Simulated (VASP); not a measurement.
Here is a VASP 6.6.1 calculation.

INCAR

```
PREC = Accurate
ENCUT = 520
EDIFF = 1E-7
ISMEAR = 0
SIGMA = 0.1
LREAL = False
LASPH = True
NELM = 100
ALGO = Normal
ISIF = 2
LWAVE = False
LCHARG = False
GGA = PE
NBANDS = 26
```

The input KPOINTS:

```
Automatic mesh
0
Gamma
  14 8 4
```

Contents of POSCAR:

```
C
1.0
    2.4172388521      0.0000000000      0.0000000000
    0.0000000000      4.1866279936      0.0000000000
    0.0000000000      0.0000000000      8.6979596959
C
8
Direct
    0.5000000000      0.4166128482      0.7499288008
    0.5000000000      0.9166128482      0.2500711992
    0.5000000000      0.5833871518      0.2500711992
    0.5000000000      0.0833871518      0.7499288008
    0.0000000000      0.9166128482      0.7499288008
    0.0000000000      0.4166128482      0.2500711992
    0.0000000000      0.0833871518      0.2500711992
    0.0000000000      0.5833871518      0.7499288008
```

Potentials or basis: VASP PAW PBE potentials, release 64 (C).

Run with:

```console
$ cat potpaw_PBE.64/C/POTCAR > POTCAR
$ mpirun -np 1 vasp_std > vasp.out
```

**Question.** What does it give for the pressure?

**Answer.** 14.4 GPa.

Stress tensor (GPa, compression positive):
```
21.78  0.00  0.00
 0.00 21.43  0.00
 0.00  0.00 -0.06
```

Caveat: the cell differs from its parent crystal (biaxial strain in the a-b plane: -2.0 %, then relaxed in part); the stress differs along the axes, from -0 to 22 GPa; this functional lacks dispersion, which binds layers or chains, so the pressure and a relaxed spacing across them are unreliable.

Timing: the PBE single point behind this (8 atoms in its input) needed 6.7 min of wall time on one MPI rank of virtual AMD Turin. The host was shared with other jobs.
